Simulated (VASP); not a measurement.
Input of a VASP 6.6.1 run:

INCAR

```
PREC = Accurate
ENCUT = 500
EDIFF = 1E-6
ISMEAR = -1
SIGMA = 0.15
LREAL = F
LASPH = T
NELM = 120
ALGO = Normal
ISIF = 2
LWAVE = F
LCHARG = T
GGA = PS
LELF = T
LVHAR = T
NBANDS = 10
GGA_COMPAT = F
```

The input KPOINTS:

```
regular mesh
0
Gamma
  10 10 10
```

The input POSCAR:

```
Br
1.0
   -1.4125291171      1.4125291171      3.5806594785
    1.4125291171     -1.4125291171      3.5806594785
    1.4125291171      1.4125291171     -3.5806594785
Br
1
Direct
    0.0000000000      0.0000000000      0.0000000000
```

Potentials or basis: VASP PAW PBE potentials, release 64 (Br).

The run is started by

```sh
$ cat potpaw_PBE.64/Br/POTCAR > POTCAR
$ mpirun -np 1 vasp_std > vasp.out
```

**Question.** What does it give for the pressure?

**Answer.** -0.2 GPa.

**Question.** What does it give for the band gap on the k mesh?

**Answer.** Zero (an odd number of electrons rules out a gap without spin polarisation).

Stress tensor (GPa, compression positive):
```
-0.31  0.00  0.00
 0.00 -0.31  0.00
 0.00  0.00  0.14
```

Caveat: the PAW data sets were made with another functional, which shifts forces and pressure a little; an odd number of electrons without spin polarisation forces a metal; a magnetic or distorted state may lie lower.

Run time: the PBEsol single point behind this took 20 s on one MPI rank of Intel Xeon 8481C. The host was shared with other jobs, which can slow a run.
